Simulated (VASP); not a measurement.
# BeCd4Te (P6/mmm) in VASP: further runs

Runs on BeCd4Te. Level: PBE. Tasks: single point.

Everything below comes from runs of VASP 6.6.1. Logs are shortened: lines on timing, memory, paths and dates and some standing lists are left out, and cuts for length are marked.

### Step 1. The cell of the first run

The structure is hexagonal, space group P6/mmm (No. 191). Conventional cell: a = 5.487 Å, b = 5.487 Å, c = 5.640 Å, α = 90.00°, β = 90.00°, γ = 120.00°. Be (site symmetry 6/mmm) has 2 Te at 2.82 Å and 6 Cd at 3.17 Å within 3.7 Å. Cd (site symmetry -6m2) has 5 Cd at 2.82 to 3.17 Å and 3 Te at 3.17 Å within 3.7 Å. Within 3.7 Å of Cd (site symmetry -6m2) lie 5 Cd at 2.82 to 3.17 Å and 3 Be at 3.17 Å. Within 3.7 Å of Te (site symmetry 6/mmm) lie 2 Be at 2.82 Å and 6 Cd at 3.17 Å.

The cell was generated, and may not be a known phase.

### Step 2. Single point, PBE

File INCAR:

```
PREC     = Accurate       # precision mode
ENCUT    = 600            # plane-wave cutoff, eV
EDIFF    = 1E-6           # SCF threshold, eV
ISMEAR   = 0              # smearing method
SIGMA    = 0.2            # smearing width, eV
LREAL    = False          # projectors in reciprocal space
LASPH    = True           # aspherical terms in the spheres
NELM     = 120            # most SCF steps
ALGO     = Normal         # electronic algorithm
ISIF     = 2              # what is computed and relaxed
LWAVE    = False          # write WAVECAR
LCHARG   = False          # write CHGCAR
GGA      = PE             # functional
NBANDS   = 37             # bands
GGA_COMPAT= False
```

File KPOINTS:

```
Automatic mesh
0
Gamma
  4 4 3
```

File POSCAR:

```
BeCd4Te
1.0
    5.4869703173     -0.0000000029      0.0000000000
   -2.7434851562      4.7518556860      0.0000000000
    0.0000000000      0.0000000000      5.6404783725
Be Cd Te
1 4 1
Direct
    0.0000000000      0.0000000000      0.5000000000
    0.3333333333      0.6666666667      0.0000000000
    0.6666666667      0.3333333333      0.0000000000
    0.3333333333      0.6666666667      0.5000000000
    0.6666666667      0.3333333333      0.5000000000
    0.0000000000      0.0000000000      0.0000000000
```

Potentials or basis: VASP PAW PBE potentials, release 64 (Be, Cd, Te).

Started as:

```bash
$ cat potpaw_PBE.64/Be/POTCAR potpaw_PBE.64/Cd/POTCAR potpaw_PBE.64/Te/POTCAR > POTCAR
$ mpirun -np 1 vasp_std > vasp.out
```

OUTCAR:

```text
PREC = Accurate
   ENCUT = 600
   EDIFF = 1E-6
   ISMEAR = 0
   LREAL = False
   LASPH = True
   NELM = 120
   ISIF = 2
   GGA = PE

 ion  position               nearest neighbor table
   1  0.000  0.000  0.500-   6 2.82   6 2.82
   2  0.333  0.667  0.000-   4 2.82   4 2.82   3 3.17   3 3.17   6 3.17   6 3.17   6 3.17   3 3.17

   3  0.667  0.333  0.000-   5 2.82   5 2.82   2 3.17   2 3.17   6 3.17   6 3.17   6 3.17   2 3.17

   4  0.333  0.667  0.500-   2 2.82   2 2.82   5 3.17   5 3.17   5 3.17
   5  0.667  0.333  0.500-   3 2.82   3 2.82   4 3.17   4 3.17   4 3.17
   6  0.000  0.000  0.000-   1 2.82   1 2.82   3 3.17   2 3.17   2 3.17   3 3.17   3 3.17   2 3.17

  LATTYP: Found a hexagonal cell.
 ALAT       =     5.4869703173
 C/A-ratio  =     1.0279768335

  Lattice vectors:

 A1 = (   5.4869703173,  -0.0000000029,   0.0000000000)
 A2 = (  -2.7434851562,   4.7518556860,   0.0000000000)
 A3 = (   0.0000000000,   0.0000000000,   5.6404783725)

Analysis of symmetry for initial positions (statically):
=====================================================================
 Subroutine PRICEL returns:
 Original cell was already a primitive cell.

 Routine SETGRP: Setting up the symmetry group for a
 hexagonal supercell.

 Subroutine GETGRP returns: Found 24 space group operations
 (whereof 24 operations were pure point group operations)
 out of a pool of 24 trial point group operations.

The static configuration has the point symmetry D_6h.

Analysis of symmetry for dynamics (positions and initial velocities):
=====================================================================
 Subroutine PRICEL returns:
 Original cell was already a primitive cell.

 Routine SETGRP: Setting up the symmetry group for a
 hexagonal supercell.

 Subroutine GETGRP returns: Found 24 space group operations
 (whereof 24 operations were pure point group operations)
 out of a pool of 24 trial point group operations.

The dynamic configuration has the point symmetry D_6h.

 Subroutine INISYM returns: Found 24 space group operations
 (whereof 24 operations are pure point group operations),
 and found     1 'primitive' translations

----------------------------------------------------------------------------------------

                                     Primitive cell

  volume of cell :     147.0658

  direct lattice vectors                    reciprocal lattice vectors
     5.486970317 -0.000000003  0.000000000     0.182249938  0.105222051  0.000000000
    -2.743485156  4.751855686  0.000000000     0.000000000  0.210444102  0.000000000
     0.000000000  0.000000000  5.640478372     0.000000000  0.000000000  0.177289927

  length of vectors
     5.486970317  5.486970317  5.640478372     0.210444102  0.210444102  0.177289927

  position of ions in fractional coordinates (direct lattice)
     0.000000000  0.000000000  0.500000000
     0.333333333  0.666666667  0.000000000
     0.666666667  0.333333333  0.000000000
     0.333333333  0.666666667  0.500000000
     0.666666667  0.333333333  0.500000000
     0.000000000  0.000000000  0.000000000

  ion indices of the primitive-cell ions
   primitive index   ion index
                 1           1
                 2           2
                 3           3
                 4           4
                 5           5
                 6           6

----------------------------------------------------------------------------------------

 KPOINTS: Automatic mesh

Automatic generation of k-mesh.
 Grid dimensions read from file:
 generate k-points for:    4    4    3

 Generating k-lattice:

  Cartesian coordinates                     Fractional coordinates (reciprocal lattice)
     0.045562485  0.026305513  0.000000000     0.250000000  0.000000000  0.000000000
     0.000000000  0.052611025  0.000000000     0.000000000  0.250000000  0.000000000
     0.000000000  0.000000000  0.059096642     0.000000000  0.000000000  0.333333333

  Length of vectors
     0.052611025  0.052611025  0.059096642

  Shift w.r.t. Gamma in fractional coordinates (k-lattice)
     0.000000000  0.000000000  0.000000000

 Subroutine IBZKPT returns following result:
 ===========================================

 Found      8 irreducible k-points:

 Following reciprocal coordinates:
            Coordinates               Weight
  0.000000  0.000000  0.000000      1.000000
  0.250000  0.000000  0.000000      6.000000
  0.500000  0.000000  0.000000      3.000000
  0.250000  0.250000  0.000000      6.000000
  0.000000  0.000000  0.333333      2.000000
  0.250000  0.000000  0.333333     12.000000
  0.500000  0.000000  0.333333      6.000000
  0.250000  0.250000  0.333333     12.000000
   k-points           NKPTS =      8   k-points in BZ     NKDIM =      8   number of bands    NBANDS=     37
   number of dos      NEDOS =    301   number of ions     NIONS =      6
   total plane-waves  NPLWV = 110592
   dimension x,y,z NGX =    48 NGY =   48 NGZ =   48
   dimension x,y,z NGXF=    96 NGYF=   96 NGZF=   96
   ions per type =               1   4   1
   NGX,Y,Z   is equivalent  to a cutoff of  14.54, 14.54, 14.15 a.u.
   NGXF,Y,Z  is equivalent  to a cutoff of  29.09, 29.09, 28.29 a.u.
 SYSTEM =  unknown system
   PREC   = accura    normal or accurate (medium, high low for compatibility)
   ISTART =      0    job   : 0-new  1-cont  2-samecut
   ICHARG =      2    charge: 1-file 2-atom 10-const
   ISPIN  =      1    spin polarized calculation?
   LNONCOLLINEAR =      F non collinear calculations
   LSORBIT =      F    spin-orbit coupling
   LASPH  =      T    aspherical Exc in radial PAW
   ENCUT  =  600.0 eV  44.10 Ry    6.64 a.u.  10.96 10.96 11.27*2*pi/ulx,y,z
   NELM   =    120;   NELMIN=  2; NELMDL= -5     # of ELM steps
   EDIFF  = 0.1E-05   stopping-criterion for ELM
   LREAL  =      F    real-space projection
   EDIFFG = 0.1E-04   stopping-criterion for IOM
   NSW    =      0    number of steps for IOM
   IBRION =     -1    ionic relax: 0-MD 1-quasi-New 2-CG
   NFREE  =      0    steps in history (QN), initial steepest desc. (CG)
   ISIF   =      2    stress and relaxation
   ISYM   =      2    0-nonsym 1-usesym 2-fastsym
   POTIM  = 0.5000    time-step for ionic-motion
   TEBEG  =    0.0;   TEEND  =   0.0 temperature during run
   PSTRESS=    0.0 pullay stress
   NELECT =      56.0000    total number of electrons
   NUPDOWN=      -1.0000    fix difference up-down
   EMIN   =  10.00;   EMAX   =-10.00  energy-range for DOS
   EFERMI =   0.00;   METHOD = LEGACY
   ISMEAR =     0;   SIGMA  =   0.20  broadening in eV -4-tet -1-fermi 0-gaus
   EFERMI_NEDOS =   21; number of points for ismear=-14 and -15
   IALGO  =     38    algorithm
   IMIX   =      4    mixing-type and parameters
     AMIX     =   0.40;   BMIX     =  1.00
     AMIX_MAG =   1.60;   BMIX_MAG =  1.00
  volume/ion in A,a.u.               =      24.51       165.41
  Fermi-wavevector in a.u.,A,eV,Ry     =   1.186589  2.242328 19.156907  1.407993
  Thomas-Fermi vector in A             =   2.322758
   LORBIT       =      0    0 simple, 1 ext, 2 COOP (PROOUT), +10 PAW based schemes
   GGA     = PE    functional components
   LHFCALC =     F    Hartree Fock is set to
   AEXX    =    0.0000 exact exchange contribution
   IVDW    =     0    specifies the selected vdW correction
   LEPSILON=     F    determine dielectric tensor
   LRPA    =     F    only Hartree local field effects (RPA)
 non-spin polarized calculation
 Gauss-broadening in eV      SIGMA  =   0.20
  energy-cutoff  :      600.00
  volume of cell :      147.07
 maximum number of plane-waves:      4917
 NGX is ok and might be reduce to    48

 number of electron      56.0000009 magnetization

 Free energy of the ion-electron system (eV)
  ---------------------------------------------------
  ext. energy  EPLUGINS =         0.00000000
  ---------------------------------------------------
  free energy    TOTEN  =        -7.43237390 eV

  energy without entropy =       -7.33139709  energy(sigma->0) =       -7.38188550

 E-fermi :   2.9308     XC(G=0):  -9.9009

 val. band max:        2.9088778192   @ k =   0.2500   0.2500   0.0000
 cond. band min:       2.9453482061   @ k =   0.2500   0.0000   0.3333
 fundamental gap:      0.0364703869
 Fermi energy:         2.9307645573

 k-point     1 :       0.0000    0.0000    0.0000
  band No.  band energies     occupation
      1      -8.7163      2.00000
      2      -6.5481      2.00000
      3      -6.4008      2.00000
      4      -6.0830      2.00000
      5      -6.0830      2.00000
      6      -5.7750      2.00000
[... 29 lines left out ...]
     36       6.8529      0.00000
     37       8.0828      0.00000

 k-point     2 :       0.2500    0.0000    0.0000
  band No.  band energies     occupation
      1      -8.6080      2.00000
      2      -6.5391      2.00000
      3      -6.4231      2.00000
      4      -6.1068      2.00000
      5      -6.0691      2.00000
      6      -5.8763      2.00000
[... 29 lines left out ...]
     36       8.3348      0.00000
     37       8.4306      0.00000

 k-point     3 :       0.5000    0.0000    0.0000
  band No.  band energies     occupation
      1      -8.5040      2.00000
      2      -6.5135      2.00000
      3      -6.4587      2.00000
      4      -6.1279      2.00000
      5      -6.0628      2.00000
      6      -5.9305      2.00000
[... 29 lines left out ...]
     36       8.2238      0.00000
     37       8.7176      0.00000

 k-point     4 :       0.2500    0.2500    0.0000
  band No.  band energies     occupation
      1      -8.5108      2.00000
      2      -6.5129      2.00000
      3      -6.4580      2.00000
      4      -6.1593      2.00000
      5      -6.0067      2.00000
      6      -5.8851      2.00000
[... 29 lines left out ...]
     36       8.7164      0.00000
     37       9.4660      0.00000

 k-point     5 :       0.0000    0.0000    0.3333
  band No.  band energies     occupation
      1      -8.6667      2.00000
      2      -6.1753      2.00000
      3      -5.9903      2.00000
      4      -5.8992      2.00000
      5      -5.8992      2.00000
      6      -5.7093      2.00000
[... 29 lines left out ...]
     36       7.0531      0.00000
     37       8.1674      0.00000

 k-point     6 :       0.2500    0.0000    0.3333
  band No.  band energies     occupation
      1      -8.5694      2.00000
      2      -6.1891      2.00000
      3      -6.0298      2.00000
      4      -5.9186      2.00000
      5      -5.8836      2.00000
      6      -5.8502      2.00000
[... 29 lines left out ...]
     36       7.6154      0.00000
     37       8.1610      0.00000

 k-point     7 :       0.5000    0.0000    0.3333
  band No.  band energies     occupation
      1      -8.4776      2.00000
      2      -6.1595      2.00000
      3      -6.0899      2.00000
      4      -5.9360      2.00000
      5      -5.9020      2.00000
      6      -5.8766      2.00000
[... 29 lines left out ...]
     36       8.4847      0.00000
     37       8.8984      0.00000

 k-point     8 :       0.2500    0.2500    0.3333
  band No.  band energies     occupation
      1      -8.4838      2.00000
      2      -6.1612      2.00000
      3      -6.0827      2.00000
      4      -5.9643      2.00000
      5      -5.8462      2.00000
      6      -5.8273      2.00000
[... 29 lines left out ...]
     36       8.2586      0.00000
     37       8.5387      0.00000

------------------------ aborting loop because EDIFF is reached ----------------------------------------

  FORCE on cell =-STRESS in cart. coord.  units (eV):
  Direction    XX          YY          ZZ          XY          YZ          ZX
  --------------------------------------------------------------------------------------
  -------------------------------------------------------------------------------------
  Total        0.4726398      0.4726398      0.1305309     -0.0000000     -0.0000000      0.0000000
  in kB        5.1490732      5.1490732      1.4220411     -0.0000000     -0.0000000      0.0000000
  external PRESSURE =       3.9067292 kB  Pullay stress =       0.0000000 kB

 VOLUME and BASIS-vectors are now :
 -----------------------------------------------------------------------------
  energy-cutoff  :      600.00
  volume of cell :      147.07
      direct lattice vectors                 reciprocal lattice vectors
     5.486970317 -0.000000003  0.000000000     0.182249938  0.105222051  0.000000000
    -2.743485156  4.751855686  0.000000000     0.000000000  0.210444102  0.000000000
     0.000000000  0.000000000  5.640478372     0.000000000  0.000000000  0.177289927

 POSITION                                       TOTAL-FORCE (eV/Angst)
 -----------------------------------------------------------------------------------
      0.00000      0.00000      2.82024        -0.000000      0.000000      0.000000
      0.00000      3.16790      0.00000         0.000000      0.000000     -0.000000
      2.74349      1.58395      0.00000        -0.000000     -0.000000      0.000000
      0.00000      3.16790      2.82024        -0.000000     -0.000000      0.000000
      2.74349      1.58395      2.82024         0.000000      0.000000      0.000000
      0.00000      0.00000      0.00000        -0.000000      0.000000      0.000000
 -----------------------------------------------------------------------------------
    total drift:                               -0.000000      0.000000      0.000000

  FREE ENERGIE OF THE ION-ELECTRON SYSTEM (eV)
  ---------------------------------------------------
  free  energy   TOTEN  =        -7.4323739026 eV

  energy  without entropy=       -7.3313970915  energy(sigma->0) =       -7.38188550
```

It used 82 s of CPU time on 1 thread of Intel Xeon 8481C, on a shared host.

Results:

| Quantity | Value |
| --- | --- |
| Free energy | -7.4324 eV |
| Pressure | 0.4 GPa |
| Band gap on the k mesh | zero (bands 28 and 29 overlap by 0.64 eV) |

Caveat: the k points lie up to 0.37 Å⁻¹ apart, too coarse for converged energies and pressures of a metal; semilocal functionals underestimate gaps, and a narrow one can read as zero; spin-orbit coupling is left out, which moves the levels of the heavy elements.

### Step 3. Single point, PBE

This run uses another cell than the first one, of 23.65 Å³/atom.

File INCAR:

```
SYSTEM = BeCd4Te
  PREC = Accurate
  ENCUT = 600
  EDIFF = 1E-6
  ISMEAR = 0
  SIGMA = 0.2
  LREAL = .FALSE.
  LASPH = .TRUE.
  NELM = 120
  ALGO = Normal
  ISIF = 2
  LWAVE = .FALSE.
  LCHARG = .FALSE.
  GGA = PE
  NBANDS = 37
  GGA_COMPAT = .FALSE.
```

File KPOINTS:

```
regular mesh
0
G
  4 4 2
  0 0 0
```

File POSCAR:

```
BeCd4Te
1.0
    4.8251920999      0.0000000000      0.0000000000
   -2.4125960500      4.1787389367      0.0000000000
    0.0000000000      0.0000000000      7.0379919764
Be Cd Te
1 4 1
Direct
    0.0000000000      0.0000000000      0.0000000000
    0.3333333333      0.6666666667      0.2128787862
    0.3333333333      0.6666666667      0.7871212138
    0.6666666667      0.3333333333      0.7871212138
    0.6666666667      0.3333333333      0.2128787862
    0.0000000000      0.0000000000      0.5000000000
```

Potentials or basis: VASP PAW PBE potentials, release 64 (Be, Cd, Te).

Started as:

```bash
$ cat potpaw_PBE.64/Be/POTCAR potpaw_PBE.64/Cd/POTCAR potpaw_PBE.64/Te/POTCAR > POTCAR
$ mpirun -np 1 vasp_std > vasp.out
```

It took 66 s on 1 thread of AMD EPYC (Zen 3), shared host; peak memory 0.27 GiB.

The run converged. Its results:

```
Free energy            : -7.7106 eV
Pressure               : -0.1 GPa
Largest force          : 0.029 eV/Å
Band gap on the k mesh : zero (bands 28 and 29 overlap by 2.39 eV)
```

Forces in eV/Å, atoms in the order of the input:
```
Be   0.000  0.000  0.000
Cd   0.000  0.000 -0.029
Cd   0.000  0.000  0.029
Cd   0.000  0.000  0.029
Cd   0.000  0.000 -0.029
Te   0.000  0.000  0.000
```

Levels at points of the mesh, in eV from the Fermi level:
| k point | band 25 | band 26 | band 27 | band 28 | band 29 | band 30 | band 31 | band 32 |
| --- | --- | --- | --- | --- | --- | --- | --- | --- |
| (0.00, 0.00, 0.00) | -1.83 | -1.27 | 0.26 | 1.08 | 1.08 | 1.60 | 1.60 | 1.85 |
| (0.50, 0.00, 0.00) | -3.08 | -3.05 | -2.92 | -0.48 | 0.21 | 0.78 | 1.24 | 1.58 |
| (0.00, 0.00, 0.50) | -1.78 | -1.78 | 0.69 | 1.00 | 1.26 | 1.26 | 1.64 | 1.64 |
| (0.50, 0.00, 0.50) | -2.61 | -2.19 | -1.23 | -1.16 | 0.14 | 0.47 | 1.22 | 1.25 |

Caveat: the k points lie up to 0.45 Å⁻¹ apart, too coarse for converged energies and pressures of a metal; spin-orbit coupling is left out, which moves the levels of the heavy elements.

The gap in the log of VASP goes by the Fermi energy; the results here count the filled bands.